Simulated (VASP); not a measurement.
# Si6HO in VASP: notebook, part 2 of 2

VASP 6.6.1. The steps go on from the part before.

### 3 Single point, PBEsol

Contents of INCAR:

```
PREC = Accurate
ENCUT = 520
EDIFF = 1E-6
ISMEAR = -1
SIGMA = 0.05
LREAL = False
LASPH = True
NELM = 120
ALGO = Normal
ISIF = 2
LWAVE = False
LCHARG = False
GGA = PS
NBANDS = 45
GGA_COMPAT = False
NELMDL = -8
```

Contents of KPOINTS:

```
Automatic mesh
0
Gamma
  6 6 1
```

Contents of POSCAR:

```
Si6HO
1.0
    2.7163950000     -2.7163950000      0.0000000000
    0.0000000000      2.7163950000     -2.7163950000
   18.4563110000     18.4563110000     18.4563110000
Si O H
12 2 2
Direct
    0.0160480000      0.0059990000      0.7570820000
    0.0026940000      0.9992950000      0.4633140000
    0.9897500000      0.9926450000      0.2431000000
    0.0030540000      0.9995890000      0.5368740000
    0.3250340000      0.6602680000      0.2672680000
    0.3364130000      0.6662580000      0.5613330000
    0.3365150000      0.6661650000      0.3408790000
    0.3358010000      0.6662010000      0.6348780000
    0.6699240000      0.3328660000      0.3653110000
    0.6691940000      0.3328960000      0.6593110000
    0.6693530000      0.3326260000      0.4388540000
    0.6807600000      0.3383630000      0.7329190000
    0.0513140000      0.0224640000      0.8094730000
    0.9547080000      0.9748060000      0.1907050000
    0.7932220000      0.8943400000      0.8238790000
    0.2129840000      0.1034270000      0.1763530000
```

Potentials or basis: VASP PAW PBE potentials, release 64 (Si, O, H).

The run is started by

```console
cat potpaw_PBE.64/Si/POTCAR potpaw_PBE.64/O/POTCAR potpaw_PBE.64/H/POTCAR > POTCAR
mpirun -np 1 vasp_std > vasp.out
```

OUTCAR:

```text
PREC = Accurate
   ENCUT = 520
   EDIFF = 1E-6
   ISMEAR = -1
   LREAL = False
   LASPH = True
   NELM = 120
   ISIF = 2
   GGA = PS
   NELMDL = -8

 ion  position               nearest neighbor table
   1  0.016  0.006  0.757-  13 1.68  12 2.34  12 2.35  12 2.35
   2  0.003  0.999  0.463-   4 2.35  11 2.35  11 2.35  11 2.35
   3  0.990  0.993  0.243-  14 1.68   5 2.34   5 2.35   5 2.35
   4  0.003  1.000  0.537-   2 2.35   6 2.35   6 2.35   6 2.35
   5  0.325  0.660  0.267-   3 2.34   3 2.35   3 2.35   7 2.35
   6  0.336  0.666  0.561-   8 2.35   4 2.35   4 2.35   4 2.35
   7  0.337  0.666  0.341-   9 2.35   9 2.35   9 2.35   5 2.35
   8  0.336  0.666  0.635-   6 2.35  10 2.35  10 2.35  10 2.35
   9  0.670  0.333  0.365-  11 2.35   7 2.35   7 2.35   7 2.35
  10  0.669  0.333  0.659-   8 2.35   8 2.35   8 2.35  12 2.35
  11  0.669  0.333  0.439-   9 2.35   2 2.35   2 2.35   2 2.35
  12  0.681  0.338  0.733-   1 2.34   1 2.35   1 2.35  10 2.35
  13  0.051  0.022  0.809-  15 0.97   1 1.68
  14  0.955  0.975  0.191-  16 0.97   3 1.68
  15  0.793  0.894  0.824-  13 0.97
  16  0.213  0.103  0.176-  14 0.97

  LATTYP: Found a hexagonal cell.
 ALAT       =     3.8415626498
 C/A-ratio  =     8.3214231517

  Lattice vectors:

 A1 = (   2.7163950000,  -2.7163950000,   0.0000000000)
 A2 = (   0.0000000000,   2.7163950000,  -2.7163950000)
 A3 = (  18.4563110000,  18.4563110000,  18.4563110000)

Analysis of symmetry for initial positions (statically):
=====================================================================
 Subroutine PRICEL returns:
 Original cell was already a primitive cell.

 Routine SETGRP: Setting up the symmetry group for a
 hexagonal supercell.

 Subroutine GETGRP returns: Found  1 space group operations
 (whereof  1 operations were pure point group operations)
 out of a pool of 24 trial point group operations.

The static configuration has the point symmetry C_1 .

Analysis of symmetry for dynamics (positions and initial velocities):
[... 158 lines left out ...]
   LORBIT       =      0    0 simple, 1 ext, 2 COOP (PROOUT), +10 PAW based schemes
   GGA     = PS    functional components
   LHFCALC =     F    Hartree Fock is set to
   AEXX    =    0.0000 exact exchange contribution
   IVDW    =     0    specifies the selected vdW correction
   LEPSILON=     F    determine dielectric tensor
   LRPA    =     F    only Hartree local field effects (RPA)
 non-spin polarized calculation
  energy-cutoff  :      520.00
  volume of cell :      408.56
 maximum number of plane-waves:     11073
 NGX is ok and might be reduce to    30
   NGX = 15   NGY = 15   NGZ =119

 number of electron      62.0000006 magnetization

 Free energy of the ion-electron system (eV)
  ---------------------------------------------------
  ext. energy  EPLUGINS =         0.00000000
  ---------------------------------------------------
  free energy    TOTEN  =       -91.77634120 eV

  energy without entropy =      -91.77606148  energy(sigma->0) =      -91.77620134

 E-fermi :   2.3201     XC(G=0):  -6.6203

 val. band max:        2.0563496737   @ k =   0.0000   0.0000   0.0000
 cond. band min:       2.6270684666   @ k =   0.5000   0.5000   0.0000
 fundamental gap:      0.5707187929
 Fermi energy:         2.3201370246

 k-point     1 :       0.0000    0.0000    0.0000
  band No.  band energies     occupation
      1     -18.6413      2.00000
      2     -18.6392      2.00000
      3      -9.9262      2.00000
      4      -9.6843      2.00000
      5      -9.3110      2.00000
      6      -8.8579      2.00000
[... 909 lines left out ...]
     42       7.6153      0.00000
     43       7.6586      0.00000
 [bands above 43 left out]

------------------------ aborting loop because EDIFF is reached ----------------------------------------

  FORCE on cell =-STRESS in cart. coord.  units (eV):
  Direction    XX          YY          ZZ          XY          YZ          ZX
  --------------------------------------------------------------------------------------
  -------------------------------------------------------------------------------------
  Total        0.1998972      0.5625988      0.5536493      0.0165863     -0.0149775      0.0044399
  in kB        0.7839083      2.2062636      2.1711674      0.0650440     -0.0587350      0.0174113
  external PRESSURE =       1.7204464 kB  Pullay stress =       0.0000000 kB

 VOLUME and BASIS-vectors are now :
 -----------------------------------------------------------------------------
  energy-cutoff  :      520.00
  volume of cell :      408.56
      direct lattice vectors                 reciprocal lattice vectors
     2.716395000 -2.716395000  0.000000000     0.245423315 -0.122711658 -0.122711658
     0.000000000  2.716395000 -2.716395000     0.122711658  0.122711658 -0.245423315
    18.456311000 18.456311000 18.456311000     0.018060670  0.018060670  0.018060670

 POSITION                                       TOTAL-FORCE (eV/Angst)
 -----------------------------------------------------------------------------------
     14.01653     13.94564     13.95665        -0.025097     -0.055484     -0.046039
      8.55839     11.25823      5.83659        -0.000005     -0.000216     -0.001209
      7.17528      4.49459      1.79031         0.025274      0.049994      0.054358
      9.91701     12.61570      7.19343         0.000509     -0.000426      0.001109
      5.81570      5.84341      3.13923         0.007483      0.006638      0.003353
     11.27397     11.25613      8.55032        -0.000575      0.000581     -0.000783
[... 8 lines left out ...]
     17.36047     15.48044     12.77639        -0.016068      0.088639      0.089364
      3.83337      2.95723      2.97388         0.019658     -0.100148     -0.100081
 -----------------------------------------------------------------------------------
    total drift:                               -0.000367     -0.000022     -0.000019

  FREE ENERGIE OF THE ION-ELECTRON SYSTEM (eV)
  ---------------------------------------------------
  free  energy   TOTEN  =       -91.7763411989 eV

  energy  without entropy=      -91.7760614789  energy(sigma->0) =      -91.77620134
```

OSZICAR:

```text
N       E                     dE             d eps       ncg     rms          rms(c)
DAV:   1     0.279088322583E+03    0.27909E+03   -0.23696E+04  1800   0.110E+03
DAV:   2    -0.597379204986E+02   -0.33883E+03   -0.32157E+03  2384   0.204E+02
DAV:   3    -0.949671513035E+02   -0.35229E+02   -0.34751E+02  2203   0.671E+01
[... 18 lines left out ...]
DAV:  22    -0.917762691555E+02   -0.15544E-03   -0.14964E-05  2030   0.118E-02    0.351E-03
DAV:  23    -0.917763121085E+02   -0.42953E-04   -0.19722E-06  1921   0.381E-03    0.257E-03
DAV:  24    -0.917763307988E+02   -0.18690E-04   -0.85361E-07  1731   0.238E-03    0.154E-03
DAV:  25    -0.917763402653E+02   -0.94665E-05   -0.89014E-07  1704   0.313E-03    0.321E-04
DAV:  26    -0.917763411989E+02   -0.93367E-06   -0.16261E-07  1483   0.158E-03
   1 F= -.91776341E+02 E0= -.91776201E+02  d E =-.279720E-03
```

stdout:

```text
POSCAR found type information on POSCAR SiO H
 POSCAR found :  3 types and      16 ions
 scaLAPACK will be used
 -----------------------------------------------------------------------------
|                                                                             |
|                                                                             |
|     You enforced a specific xc type in the INCAR file but a different       |
|     I HOPE YOU KNOW WHAT YOU ARE DOING!                                     |
|                                                                             |
 -----------------------------------------------------------------------------

 LDA part: xc-table for (Slater+PW92), standard interpolation
 POSCAR, INCAR and KPOINTS ok, starting setup
 FFT: planning ... GRIDC
 FFT: planning ... GRID_SOFT
 FFT: planning ... GRID
 WAVECAR not read
 entering main loop
```

Run time: 20 min. Hardware: 1 thread of Oxide Virtual Turin-like, shared host; peak memory 0.63 GiB.

Results:

```yaml
Free_energy: -91.7763 eV
Largest_force: 0.143 eV/Å
Band_gap_on_the_k_mesh: 0.57 eV (least direct gap 1.26 eV)
```

Forces on the atoms (eV/Å):
```
Si  -0.025 -0.055 -0.046
Si   0.000  0.000 -0.001
Si   0.025  0.050  0.054
Si   0.001  0.000  0.001
Si   0.007  0.007  0.003
Si  -0.001  0.001 -0.001
Si  -0.001 -0.002 -0.001
Si   0.000  0.000  0.001
Si  -0.001  0.000 -0.001
Si   0.001 -0.001  0.002
Si   0.000  0.001  0.001
Si  -0.008 -0.003 -0.007
O    0.053 -0.024 -0.033
O   -0.056  0.040  0.038
H   -0.016  0.089  0.089
H    0.020 -0.100 -0.100
```

Caveat: there is no dipole correction, which matters where the two faces differ; the PAW data sets were made with another functional, which shifts forces and pressure a little.
